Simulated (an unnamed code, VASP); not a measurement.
## Two plane-wave programs on Be3S2

```
Be S
1.0
     2.30012    0.00000    0.00000
     0.00000    2.30012    0.00000
     0.00000    0.00000    6.90035
Be S
3 2
Direct
  0.00000 0.00000 0.66667
  0.00000 0.00000 0.00000
  0.00000 0.00000 0.33333
  0.50000 0.50000 0.83333
  0.50000 0.50000 0.16667
```

Change from the starting cell: ordered vacancies on the anion sites of caesium chloride (P4/mmm, No. 123).

Alike in both runs: task relaxation of cell and atoms; functional PBE; k mesh 8 × 8 × 4; occupations gaussian, width 0.1 eV; no spin polarisation.

|  | VASP | unnamed code |
| --- | --- | --- |
| version | VASP 6.6.1 | unnamed code |
| potentials or method | VASP PAW PBE potentials, release 64 (Be, S), cutoff 600 eV | scalar-relativistic, plane waves, PAW |
| valence electrons in the cell | 18 | 18 |

|  | VASP | unnamed code | unnamed code less VASP |
| --- | --- | --- | --- |
| gap on the k mesh at the Fermi level, each at its own relaxed structure (eV) | none | none | - |
| relaxed volume (Å³/atom) | 12.56 | 12.50 | -0.059 |
| relaxed cell length with the largest relative difference (Å) | 3.050 | 3.044 | -0.0061 |

A gap of «none» marks a metal or a gap that the smearing closes.

Noted on VASP's run: the volume moved by over 15 %.

Cost of the runs:

- unnamed code: 31 s of wall time on 1 thread of an Arm Neoverse V1, started by `dft run input.yaml --threads 1 --pin off --max-ram 2048MiB --backend cpu --events-out ev --progress --plain --runs-dir out`.

Each run was timed once on a shared host, so it is rough. The unnamed code's time covers its whole relaxation, of 14 steps. The unnamed code was a development build.
